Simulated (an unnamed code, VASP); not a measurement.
## In in VASP and in the unnamed code

Contents of INCAR:

```
PREC = Accurate
ENCUT = 520
EDIFF = 1E-7
ISMEAR = -1
SIGMA = 0.05
LREAL = False
LASPH = True
NELM = 60
ALGO = Normal
ISIF = 2
LWAVE = False
LCHARG = False
GGA = PE
NBANDS = 26
```

KPOINTS

```
Automatic mesh
0
Gamma
  14 14 14
```

Contents of POSCAR:

```
In
1.0
    1.6696368166      0.9639652655      8.2074632500
   -1.6696368166      0.9639652655      8.2074632500
    0.0000000000     -1.9279305310      8.2074632500
In
3
Direct
    0.0000000000      0.0000000000      0.0000000000
    0.7780122400      0.7780122400      0.7780122400
    0.2219877600      0.2219877600      0.2219877600
```

Input for the unnamed code:

```yaml
crystal:
  lattice:
    - [1.6696368166, 0.9639652655, 8.20746325]
    - [-1.6696368166, 0.9639652655, 8.20746325]
    - [0.0, -1.927930531, 8.20746325]
  atoms:
    - { symbol: In, position: [0.0, 0.0, 0.0] }
    - { symbol: In, position: [0.77801224, 0.77801224, 0.77801224] }
    - { symbol: In, position: [0.22198776, 0.22198776, 0.22198776] }
kpoints:
  mp_grid: { grid: [14, 14, 14] }
  band_path:
    path:
      - [0.0, 0.0, 0.0]
      - [0.5, 0.5, 0.5]
      - [0.824137023, 0.175862977, 0.5]
      - [0.5, -0.175862977, 0.175862977]
      - [0.5, 0.0, 0.0]
      - [0.0, 0.0, 0.0]
      - [0.3379314885, -0.3379314885, 0.0]
      - [0.6620685115, 0.0, 0.3379314885]
      - [0.5, 0.0, 0.5]
    npoints: 14
scf:
  occupations: { method: fermi_dirac, width: 0.05 }
hamiltonian:
  xc: pbe
  pseudopotentials: { kind: all_electron, lapw: { basis_error: 0.0005 } }
output:
  forces: true
  stress: true
  eigenvalues: true
  populations: true
  dos: { projected: true, de: 0.2, e_range: [-14, 8] }
```

Alike in both runs: task single point; functional PBE; k mesh 14 × 14 × 14; occupations fermi-dirac, width 0.05 eV; no spin polarisation.

```csv
,VASP,unnamed code
version,VASP 6.6.1,unnamed code
potentials or method,"VASP PAW PBE potentials, release 64 (In_d), cutoff 520 eV","all-electron LAPW, scalar-relativistic"
```

```tsv
	VASP	unnamed code	unnamed code less VASP
pressure (GPa)	1.7	1.7	+0.04
traceless stress, the component that is largest in VASP (GPa)	0.16	0.16	-0.002
rms of the force components (eV/Å)	0.008	0.008	-0.0003
```

Atom by atom the forces differ by 0.000 eV/Å (rms over components). The unnamed code ran all-electron here, and VASP with PAW potentials.

Cost of the runs:

|  | VASP | unnamed code |
| --- | --- | --- |
| wall time | not given | 138 s |
| run on | 1 core | 1 thread |
| processor | Intel Xeon 8259CL | AMD EPYC 7B13 (Zen 3) |
| launch command | `mpirun -np 1 vasp_std > vasp.out` | `dft run input.yaml --threads 1 --pin off --max-ram 6144MiB --backend cpu --events-out ev --progress --plain --runs-dir out` |

Each time is that of a single run on a shared host, so it is rough. A time includes anything else that the run computed. The unnamed code was a development build.
